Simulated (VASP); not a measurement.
# CmAs (Fm-3m) in VASP: further runs, part 4 of 7

VASP 6.6.1. Earlier steps stand in the parts before.

## 36. Equation of state, PBE, collinear spin, 24.91 Å³/atom (24.91 Å³/atom)

INCAR reads:

```
PREC     = Accurate       # precision mode
ENCUT    = 460            # plane-wave cutoff, eV
EDIFF    = 1E-6           # SCF threshold, eV
ISMEAR   = 0              # smearing method
SIGMA    = 0.05           # smearing width, eV
LREAL    = False          # projectors in reciprocal space
LASPH    = True           # aspherical terms in the spheres
NELM     = 100            # most SCF steps
ALGO     = Normal         # electronic algorithm
ISIF     = 2              # what is computed and relaxed
LWAVE    = False          # write WAVECAR
LCHARG   = False          # write CHGCAR
ISPIN    = 2              # spin polarisation
MAGMOM   = 7 0            # initial moments
LORBIT   = 11             # projections on sites
LMAXMIX  = 6              # l up to which the mixer works
GGA      = PE             # functional
ADDGRID  = False
```

KPOINTS reads:

```
Automatic mesh
0
Gamma
  5 5 5
```

POSCAR reads:

```
CmAs
1.0
    0.0000000000      2.9206949319      2.9206949319
    2.9206949319      0.0000000000      2.9206949319
    2.9206949319      2.9206949319      0.0000000000
Cm As
1 1
Direct
    0.5000000000      0.5000000000      0.5000000000
    0.0000000000      0.0000000000      0.0000000000
```

Potentials or basis: VASP PAW PBE potentials, release 64 (Cm, As).

On the command line:

```console
cat potpaw_PBE.64/Cm/POTCAR potpaw_PBE.64/As/POTCAR > POTCAR
mpirun -np 1 vasp_std > vasp.out
```

Wall time 48 s (1 thread of AMD EPYC 7R13 (Zen 3), shared host); peak memory 0.18 GiB.

These settings weren't tested for convergence.

Results:

```
Free energy                                           : -25.0266 eV
Pressure                                              : 2.6 GPa
Net moment                                            : 6.90 μB per cell
Site moments                                          : Cm +6.71; As -0.10 μB
Valence electrons inside the program's atomic spheres : Cm 16.18; As 2.88
```

Caveat: the k points lie up to 0.37 Å⁻¹ apart; the magnetic or orbital state may not be the lowest; spin-orbit coupling is left out, which moves the levels of the heavy elements.

## 37. Equation of state, PBE, collinear spin, 26.46 Å³/atom (26.46 Å³/atom)

INCAR is that of step 36.

KPOINTS is that of step 36.

POSCAR reads:

```
CmAs
1.0
    0.0000000000      2.9797147713      2.9797147713
    2.9797147713      0.0000000000      2.9797147713
    2.9797147713      2.9797147713      0.0000000000
Cm As
1 1
Direct
    0.5000000000      0.5000000000      0.5000000000
    0.0000000000      0.0000000000      0.0000000000
```

On the command line:

```console
cat potpaw_PBE.64/Cm/POTCAR potpaw_PBE.64/As/POTCAR > POTCAR
mpirun -np 1 vasp_std > vasp.out
```

It took 66 s on 1 thread of AMD EPYC 7R13 (Zen 3), shared host; peak memory 0.18 GiB.

These settings weren't tested for convergence.

Results:

```
Free energy                                           : -25.0400 eV
Pressure                                              : -1.1 GPa
Band gap on the k mesh                                : zero (filled and empty bands overlap)
Net moment                                            : 7.00 μB per cell
Site moments                                          : Cm +6.74; As -0.08 μB
Valence electrons inside the program's atomic spheres : Cm 16.11; As 2.85
```

Caveat: the k points lie up to 0.37 Å⁻¹ apart, too coarse for converged energies and pressures of a metal; the magnetic or orbital state may not be the lowest; spin-orbit coupling is left out, which moves the levels of the heavy elements.

## 38. Equation of state, PBE, collinear spin, 24.91 Å³/atom (24.91 Å³/atom)

INCAR, as its differences from that of step 37:

```diff
@@ -4,3 +4,3 @@
 ISMEAR   = 0              # smearing method
-SIGMA    = 0.05           # smearing width, eV
+SIGMA    = 0.5            # smearing width, eV
 LREAL    = False          # projectors in reciprocal space
```

KPOINTS is that of step 37.

POSCAR reads:

```
CmAs
1.0
    0.0000000000      2.9206949319      2.9206949319
    2.9206949319      0.0000000000      2.9206949319
    2.9206949319      2.9206949319      0.0000000000
Cm As
1 1
Direct
    0.5000000000      0.5000000000      0.5000000000
    0.0000000000      0.0000000000      0.0000000000
```

On the command line:

```console
cat potpaw_PBE.64/Cm/POTCAR potpaw_PBE.64/As/POTCAR > POTCAR
mpirun -np 1 vasp_std > vasp.out
```

Wall time 46 s (1 thread of AMD EPYC 7R13 (Zen 3), shared host); peak memory 0.18 GiB.

No test shows these settings to be converged.

What came out:

```
Free energy                                           : -25.0632 eV
Pressure                                              : 2.5 GPa
Net moment                                            : 6.88 μB per cell
Site moments                                          : Cm +6.70; As -0.10 μB
Valence electrons inside the program's atomic spheres : Cm 16.18; As 2.88
```

Caveat: the k points lie up to 0.37 Å⁻¹ apart; the magnetic or orbital state may not be the lowest; so wide a smearing shifts energies and pressures; spin-orbit coupling is left out, which moves the levels of the heavy elements.

## 39. Equation of state, PBE, collinear spin, 26.46 Å³/atom (26.46 Å³/atom)

INCAR is that of step 38.

KPOINTS is that of step 38.

POSCAR reads:

```
CmAs
1.0
    0.0000000000      2.9797147713      2.9797147713
    2.9797147713      0.0000000000      2.9797147713
    2.9797147713      2.9797147713      0.0000000000
Cm As
1 1
Direct
    0.5000000000      0.5000000000      0.5000000000
    0.0000000000      0.0000000000      0.0000000000
```

Potentials or basis: VASP PAW PBE potentials, release 64 (Cm, As).

On the command line:

```console
cat potpaw_PBE.64/Cm/POTCAR potpaw_PBE.64/As/POTCAR > POTCAR
mpirun -np 1 vasp_std > vasp.out
```

It took 56 s on 1 thread of AMD EPYC 7R13 (Zen 3), shared host; peak memory 0.18 GiB.

These settings weren't tested for convergence.

What came out:

* Free energy: -25.0728 eV
* Pressure: -1.5 GPa
* Net moment: 6.91 μB per cell
* Site moments: Cm +6.71; As -0.10 μB
* Valence electrons inside the program's atomic spheres: Cm 16.11; As 2.85

Caveat: the k points lie up to 0.37 Å⁻¹ apart; the magnetic or orbital state may not be the lowest; so wide a smearing shifts energies and pressures; spin-orbit coupling is left out, which moves the levels of the heavy elements.

## 40. Equation of state, PBE, collinear spin, 24.91 Å³/atom (24.91 Å³/atom)

INCAR, as its differences from that of step 39:

```diff
@@ -4,3 +4,3 @@
 ISMEAR   = 0              # smearing method
-SIGMA    = 0.5            # smearing width, eV
+SIGMA    = 0.2            # smearing width, eV
 LREAL    = False          # projectors in reciprocal space
```

KPOINTS is that of step 39.

POSCAR reads:

```
CmAs
1.0
    0.0000000000      2.9206949319      2.9206949319
    2.9206949319      0.0000000000      2.9206949319
    2.9206949319      2.9206949319      0.0000000000
Cm As
1 1
Direct
    0.5000000000      0.5000000000      0.5000000000
    0.0000000000      0.0000000000      0.0000000000
```

On the command line:

```console
cat potpaw_PBE.64/Cm/POTCAR potpaw_PBE.64/As/POTCAR > POTCAR
mpirun -np 1 vasp_std > vasp.out
```

Run time: 48 s. Hardware: 1 thread of AMD EPYC 7R13 (Zen 3), shared host; peak memory 0.18 GiB.

These settings weren't tested for convergence.

What came out:

| Item | Value |
| --- | --- |
| Free energy | -25.0352 eV |
| Pressure | 2.6 GPa |
| Net moment | 6.91 μB per cell |
| Site moments | Cm +6.71; As -0.10 μB |
| Valence electrons inside the program's atomic spheres | Cm 16.18; As 2.88 |

Caveat: the k points lie up to 0.37 Å⁻¹ apart; the magnetic or orbital state may not be the lowest; spin-orbit coupling is left out, which moves the levels of the heavy elements.

## 41. Equation of state, PBE, collinear spin, 26.46 Å³/atom (26.46 Å³/atom)

INCAR is that of step 40.

KPOINTS is that of step 40.

POSCAR reads:

```
CmAs
1.0
    0.0000000000      2.9797147713      2.9797147713
    2.9797147713      0.0000000000      2.9797147713
    2.9797147713      2.9797147713      0.0000000000
Cm As
1 1
Direct
    0.5000000000      0.5000000000      0.5000000000
    0.0000000000      0.0000000000      0.0000000000
```

On the command line:

```console
cat potpaw_PBE.64/Cm/POTCAR potpaw_PBE.64/As/POTCAR > POTCAR
mpirun -np 1 vasp_std > vasp.out
```

Run time: 62 s. Hardware: 1 thread of AMD EPYC 7R13 (Zen 3), shared host; peak memory 0.18 GiB.

No test shows these settings to be converged.

Results:

| Quantity | Value |
| --- | --- |
| Free energy | -25.0475 eV |
| Pressure | -0.9 GPa |
| Net moment | 6.95 μB per cell |
| Site moments | Cm +6.73; As -0.09 μB |
| Valence electrons inside the program's atomic spheres | Cm 16.11; As 2.85 |

Caveat: the k points lie up to 0.37 Å⁻¹ apart; the magnetic or orbital state may not be the lowest; spin-orbit coupling is left out, which moves the levels of the heavy elements.

## 42. Equation of state, PBE, collinear spin, 24.91 Å³/atom (24.91 Å³/atom)

INCAR, as its differences from that of step 41:

```diff
@@ -4,3 +4,3 @@
 ISMEAR   = 0              # smearing method
-SIGMA    = 0.2            # smearing width, eV
+SIGMA    = 0.01           # smearing width, eV
 LREAL    = False          # projectors in reciprocal space
```

KPOINTS is that of step 41.

POSCAR reads:

```
CmAs
1.0
    0.0000000000      2.9206949319      2.9206949319
    2.9206949319      0.0000000000      2.9206949319
    2.9206949319      2.9206949319      0.0000000000
Cm As
1 1
Direct
    0.5000000000      0.5000000000      0.5000000000
    0.0000000000      0.0000000000      0.0000000000
```

Potentials or basis: VASP PAW PBE potentials, release 64 (Cm, As).

On the command line:

```console
cat potpaw_PBE.64/Cm/POTCAR potpaw_PBE.64/As/POTCAR > POTCAR
mpirun -np 1 vasp_std > vasp.out
```

It took 58 s on 1 thread of AMD EPYC 7R13 (Zen 3), shared host; peak memory 0.18 GiB.

No test shows these settings to be converged.

What came out:

```yaml
Free_energy: -25.0253 eV
Pressure: 2.5 GPa
Net_moment: 6.90 μB per cell
Site_moments: Cm +6.71; As -0.10 μB
Valence_electrons_inside_the_program's_atomic_spheres: Cm 16.18; As 2.88
```

Caveat: the k points lie up to 0.37 Å⁻¹ apart; the magnetic or orbital state may not be the lowest; spin-orbit coupling is left out, which moves the levels of the heavy elements.

## 43. Equation of state, PBE, collinear spin, 26.46 Å³/atom (26.46 Å³/atom)

INCAR is that of step 42.

KPOINTS is that of step 42.

POSCAR reads:

```
CmAs
1.0
    0.0000000000      2.9797147713      2.9797147713
    2.9797147713      0.0000000000      2.9797147713
    2.9797147713      2.9797147713      0.0000000000
Cm As
1 1
Direct
    0.5000000000      0.5000000000      0.5000000000
    0.0000000000      0.0000000000      0.0000000000
```

On the command line:

```console
cat potpaw_PBE.64/Cm/POTCAR potpaw_PBE.64/As/POTCAR > POTCAR
mpirun -np 1 vasp_std > vasp.out
```

Wall time 60 s (1 thread of AMD EPYC 7R13 (Zen 3), shared host); peak memory 0.18 GiB.

No test shows these settings to be converged.

Results:

```
Free energy                                           : -25.0390 eV
Pressure                                              : -1.1 GPa
Band gap on the k mesh                                : zero (filled and empty bands overlap)
Net moment                                            : 7.00 μB per cell
Site moments                                          : Cm +6.74; As -0.08 μB
Valence electrons inside the program's atomic spheres : Cm 16.11; As 2.85
```

Caveat: the k points lie up to 0.37 Å⁻¹ apart, too coarse for converged energies and pressures of a metal; the magnetic or orbital state may not be the lowest; spin-orbit coupling is left out, which moves the levels of the heavy elements.

## 44. Equation of state, PBE, collinear spin, 24.91 Å³/atom (24.91 Å³/atom)

INCAR, as its differences from that of step 43:

```diff
@@ -1,2 +1,2 @@
-PREC     = Accurate       # precision mode
+PREC     = Low            # precision mode
 ENCUT    = 460            # plane-wave cutoff, eV
@@ -4,3 +4,3 @@
 ISMEAR   = 0              # smearing method
-SIGMA    = 0.01           # smearing width, eV
+SIGMA    = 0.05           # smearing width, eV
 LREAL    = False          # projectors in reciprocal space
```

KPOINTS is that of step 43.

POSCAR reads:

```
CmAs
1.0
    0.0000000000      2.9206949319      2.9206949319
    2.9206949319      0.0000000000      2.9206949319
    2.9206949319      2.9206949319      0.0000000000
Cm As
1 1
Direct
    0.5000000000      0.5000000000      0.5000000000
    0.0000000000      0.0000000000      0.0000000000
```

On the command line:

```console
cat potpaw_PBE.64/Cm/POTCAR potpaw_PBE.64/As/POTCAR > POTCAR
mpirun -np 1 vasp_std > vasp.out
```

Run time: 35 s. Hardware: 1 thread of AMD EPYC 7R13 (Zen 3), shared host; peak memory 0.1 GiB.

These settings weren't tested for convergence.

What came out:

| Quantity | Value |
| --- | --- |
| Free energy | -25.0267 eV |
| Pressure | 2.6 GPa |
| Net moment | 6.90 μB per cell |
| Site moments | Cm +6.71; As -0.10 μB |
| Valence electrons inside the program's atomic spheres | Cm 16.18; As 2.88 |

Caveat: the k points lie up to 0.37 Å⁻¹ apart; the magnetic or orbital state may not be the lowest; spin-orbit coupling is left out, which moves the levels of the heavy elements.

## 45. Equation of state, PBE, collinear spin, 26.46 Å³/atom (26.46 Å³/atom)

INCAR is that of step 44.

KPOINTS is that of step 44.

POSCAR reads:

```
CmAs
1.0
    0.0000000000      2.9797147713      2.9797147713
    2.9797147713      0.0000000000      2.9797147713
    2.9797147713      2.9797147713      0.0000000000
Cm As
1 1
Direct
    0.5000000000      0.5000000000      0.5000000000
    0.0000000000      0.0000000000      0.0000000000
```

Potentials or basis: VASP PAW PBE potentials, release 64 (Cm, As).

On the command line:

```console
cat potpaw_PBE.64/Cm/POTCAR potpaw_PBE.64/As/POTCAR > POTCAR
mpirun -np 1 vasp_std > vasp.out
```

It took 55 s on 1 thread of AMD EPYC 7R13 (Zen 3), shared host; peak memory 0.11 GiB.

These settings weren't tested for convergence.

What came out:

* Free energy: -25.0400 eV
* Pressure: -1.0 GPa
* Band gap on the k mesh: zero (filled and empty bands overlap)
* Net moment: 7.00 μB per cell
* Site moments: Cm +6.74; As -0.08 μB
* Valence electrons inside the program's atomic spheres: Cm 16.11; As 2.85

Caveat: the k points lie up to 0.37 Å⁻¹ apart, too coarse for converged energies and pressures of a metal; the magnetic or orbital state may not be the lowest; spin-orbit coupling is left out, which moves the levels of the heavy elements.

## 46. Equation of state, PBE, collinear spin, 24.91 Å³/atom (24.91 Å³/atom)

INCAR, as its differences from that of step 45:

```diff
@@ -1,2 +1,2 @@
-PREC     = Low            # precision mode
+PREC     = Normal         # precision mode
 ENCUT    = 460            # plane-wave cutoff, eV
```

KPOINTS is that of step 45.

POSCAR reads:

```
CmAs
1.0
    0.0000000000      2.9206949319      2.9206949319
    2.9206949319      0.0000000000      2.9206949319
    2.9206949319      2.9206949319      0.0000000000
Cm As
1 1
Direct
    0.5000000000      0.5000000000      0.5000000000
    0.0000000000      0.0000000000      0.0000000000
```

On the command line:

```console
cat potpaw_PBE.64/Cm/POTCAR potpaw_PBE.64/As/POTCAR > POTCAR
mpirun -np 1 vasp_std > vasp.out
```

It took 29 s on 1 thread of AMD EPYC 7R13 (Zen 3), shared host; peak memory 0.14 GiB.

These settings weren't tested for convergence.

What came out:

| Quantity | Value |
| --- | --- |
| Free energy | -25.0266 eV |
| Pressure | 2.6 GPa |
| Net moment | 6.90 μB per cell |
| Site moments | Cm +6.71; As -0.10 μB |
| Valence electrons inside the program's atomic spheres | Cm 16.18; As 2.88 |

Caveat: the k points lie up to 0.37 Å⁻¹ apart; the magnetic or orbital state may not be the lowest; spin-orbit coupling is left out, which moves the levels of the heavy elements.

## 47. Equation of state, PBE, collinear spin, 26.46 Å³/atom (26.46 Å³/atom)

INCAR is that of step 46.

KPOINTS is that of step 46.

POSCAR reads:

```
CmAs
1.0
    0.0000000000      2.9797147713      2.9797147713
    2.9797147713      0.0000000000      2.9797147713
    2.9797147713      2.9797147713      0.0000000000
Cm As
1 1
Direct
    0.5000000000      0.5000000000      0.5000000000
    0.0000000000      0.0000000000      0.0000000000
```

On the command line:

```console
cat potpaw_PBE.64/Cm/POTCAR potpaw_PBE.64/As/POTCAR > POTCAR
mpirun -np 1 vasp_std > vasp.out
```

Run time: 47 s. Hardware: 1 thread of AMD EPYC 7R13 (Zen 3), shared host; peak memory 0.14 GiB.

No test shows these settings to be converged.

Results:

- Free energy: -25.0400 eV
- Pressure: -1.1 GPa
- Band gap on the k mesh: zero (filled and empty bands overlap)
- Net moment: 7.00 μB per cell
- Site moments: Cm +6.74; As -0.08 μB
- Valence electrons inside the program's atomic spheres: Cm 16.11; As 2.85

Caveat: the k points lie up to 0.37 Å⁻¹ apart, too coarse for converged energies and pressures of a metal; the magnetic or orbital state may not be the lowest; spin-orbit coupling is left out, which moves the levels of the heavy elements.

## 48. Equation of state, PBE, collinear spin, 24.91 Å³/atom (24.91 Å³/atom)

INCAR, as its differences from that of step 47:

```diff
@@ -1,2 +1,2 @@
-PREC     = Normal         # precision mode
+PREC     = Accurate       # precision mode
 ENCUT    = 460            # plane-wave cutoff, eV
@@ -5,3 +5,3 @@
 SIGMA    = 0.05           # smearing width, eV
-LREAL    = False          # projectors in reciprocal space
+LREAL    = Auto         
 LASPH    = True           # aspherical terms in the spheres
```

KPOINTS is that of step 47.

POSCAR reads:

```
CmAs
1.0
    0.0000000000      2.9206949319      2.9206949319
    2.9206949319      0.0000000000      2.9206949319
    2.9206949319      2.9206949319      0.0000000000
Cm As
1 1
Direct
    0.5000000000      0.5000000000      0.5000000000
    0.0000000000      0.0000000000      0.0000000000
```

Potentials or basis: VASP PAW PBE potentials, release 64 (Cm, As).

On the command line:

```console
cat potpaw_PBE.64/Cm/POTCAR potpaw_PBE.64/As/POTCAR > POTCAR
mpirun -np 1 vasp_std > vasp.out
```

Run time: 87 s. Hardware: 1 thread of AMD EPYC 7R13 (Zen 3), shared host; peak memory 0.17 GiB.

These settings weren't tested for convergence.

What came out:

| Quantity | Value |
| --- | --- |
| Free energy | -25.0268 eV |
| Pressure | 2.6 GPa |
| Net moment | 6.90 μB per cell |
| Site moments | Cm +6.71; As -0.10 μB |
| Valence electrons inside the program's atomic spheres | Cm 16.18; As 2.88 |

Caveat: the k points lie up to 0.37 Å⁻¹ apart; the magnetic or orbital state may not be the lowest; spin-orbit coupling is left out, which moves the levels of the heavy elements.

## 49. Equation of state, PBE, collinear spin, 26.46 Å³/atom (26.46 Å³/atom)

INCAR is that of step 48.

KPOINTS is that of step 48.

POSCAR reads:

```
CmAs
1.0
    0.0000000000      2.9797147713      2.9797147713
    2.9797147713      0.0000000000      2.9797147713
    2.9797147713      2.9797147713      0.0000000000
Cm As
1 1
Direct
    0.5000000000      0.5000000000      0.5000000000
    0.0000000000      0.0000000000      0.0000000000
```

On the command line:

```console
cat potpaw_PBE.64/Cm/POTCAR potpaw_PBE.64/As/POTCAR > POTCAR
mpirun -np 1 vasp_std > vasp.out
```

Wall time 1.9 min (1 thread of AMD EPYC 7R13 (Zen 3), shared host); peak memory 0.18 GiB.

These settings weren't tested for convergence.

What came out:

- Free energy: -25.0402 eV
- Pressure: -0.9 GPa
- Band gap on the k mesh: zero (filled and empty bands overlap)
- Net moment: 7.00 μB per cell
- Site moments: Cm +6.74; As -0.08 μB
- Valence electrons inside the program's atomic spheres: Cm 16.11; As 2.85

Caveat: the k points lie up to 0.37 Å⁻¹ apart, too coarse for converged energies and pressures of a metal; the magnetic or orbital state may not be the lowest; spin-orbit coupling is left out, which moves the levels of the heavy elements.

## 50. Equation of state, PBE, collinear spin, 24.91 Å³/atom (24.91 Å³/atom)

INCAR, as its differences from that of step 49:

```diff
@@ -2,6 +2,6 @@
 ENCUT    = 460            # plane-wave cutoff, eV
-EDIFF    = 1E-6           # SCF threshold, eV
+EDIFF    = 0.01           # SCF threshold, eV
 ISMEAR   = 0              # smearing method
 SIGMA    = 0.05           # smearing width, eV
-LREAL    = Auto         
+LREAL    = False          # projectors in reciprocal space
 LASPH    = True           # aspherical terms in the spheres
```

KPOINTS is that of step 49.

POSCAR reads:

```
CmAs
1.0
    0.0000000000      2.9206949319      2.9206949319
    2.9206949319      0.0000000000      2.9206949319
    2.9206949319      2.9206949319      0.0000000000
Cm As
1 1
Direct
    0.5000000000      0.5000000000      0.5000000000
    0.0000000000      0.0000000000      0.0000000000
```

On the command line:

```console
cat potpaw_PBE.64/Cm/POTCAR potpaw_PBE.64/As/POTCAR > POTCAR
mpirun -np 1 vasp_std > vasp.out
```

Run time: 26 s. Hardware: 1 thread of AMD EPYC 7R13 (Zen 3), shared host; peak memory 0.17 GiB.

These settings weren't tested for convergence.

What came out:

```
Free energy                                           : -24.9810 eV
Pressure                                              : -32.8 GPa
Net moment                                            : 7.58 μB per cell
Site moments                                          : Cm +6.74; As -0.14 μB
Valence electrons inside the program's atomic spheres : Cm 16.18; As 2.87
```

Caveat: the k points lie up to 0.37 Å⁻¹ apart; the magnetic or orbital state may not be the lowest; spin-orbit coupling is left out, which moves the levels of the heavy elements.

(Part 4 of 7 ends here.)
